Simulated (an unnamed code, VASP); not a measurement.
One calculation of Hg, two programs

Contents of INCAR:

```
PREC = Accurate
ENCUT = 520
EDIFF = 1E-8
ISMEAR = -1
SIGMA = 0.03
LREAL = False
LASPH = True
NELM = 80
ALGO = Normal
ISIF = 2
LWAVE = False
LCHARG = False
LEFG = True
NBANDS = 12
```

File KPOINTS:

```
regular mesh
0
Gamma
  12 12 12
```

File POSCAR:

```
Hg
1.0
    1.7414577458      1.0054310984      2.2487951332
   -1.7414577458      1.0054310984      2.2487951332
    0.0000000000     -2.0108621967      2.2487951332
Hg
1
Direct
    0.0000000000      0.0000000000      0.0000000000
```

Input for the unnamed code:

```yaml
crystal:
  lattice:
    - [1.7414577458, 1.0054310984, 2.2487951332]
    - [-1.7414577458, 1.0054310984, 2.2487951332]
    - [0.0, -2.0108621967, 2.2487951332]
  atoms:
    - { symbol: Hg, position: [0.0, 0.0, 0.0] }
kpoints:
  mp_grid: { grid: [12, 12, 12] }
scf:
  occupations: { method: fermi_dirac, width: 0.03 }
hamiltonian:
  xc: lda
  pseudopotentials: { kind: paw }
output:
  forces: true
  stress: true
  eigenvalues: true
  efg: { contact_densities: true }
```

Change from the starting cell: volume scaled by 1.02, PAW files.

Alike in both runs: task electric field gradients; functional LDA; k mesh 12 × 12 × 12; occupations fermi-dirac, width 0.03 eV; no spin polarisation.

|  | VASP | unnamed code |
| --- | --- | --- |
| version | VASP 6.6.1 | unnamed code |
| potentials or method | VASP PAW LDA potentials, release 64 (Hg) | PAW with the unnamed code's default frozen-core files, scalar-relativistic |
| plane-wave cutoff (eV) | 520 | 420 |
| valence electrons in the cell | 12 | 20 |

The unnamed code gave:

| Item | Value |
| --- | --- |
| pressure (GPa) | -2.4 |
| traceless stress, the component that is largest in VASP (GPa) | -1.18 |
| size of Vzz on the site where it differs most (V/Å²) | 113.5 |

Problem. What did VASP give for the same quantities?

Solution. Pressure (GPa): -1.9; traceless stress, the component that is largest in VASP (GPa): -0.90; size of Vzz on the site where it differs most (V/Å²): 142.5.

LDA's correlation is that of Perdew and Zunger in VASP and of Perdew and Wang (1992) in the unnamed code. VASP's potentials hold 12 valence electrons a cell and the unnamed code's 20, so a difference there can come from the potentials and not from the codes.

Spin-orbit coupling is off throughout.

How long it took:

- unnamed code: 3.1 s of wall time on 1 thread of an Intel Xeon Platinum 8488C (Sapphire Rapids), started by `dft run input.yaml --threads 1 --pin off --max-ram 3072MiB --backend cpu --events-out ev --progress --plain --runs-dir out`.

Each time is that of a single run on a host shared with other jobs, which can slow it. A time includes anything else that the run computed. The unnamed code was a development build.
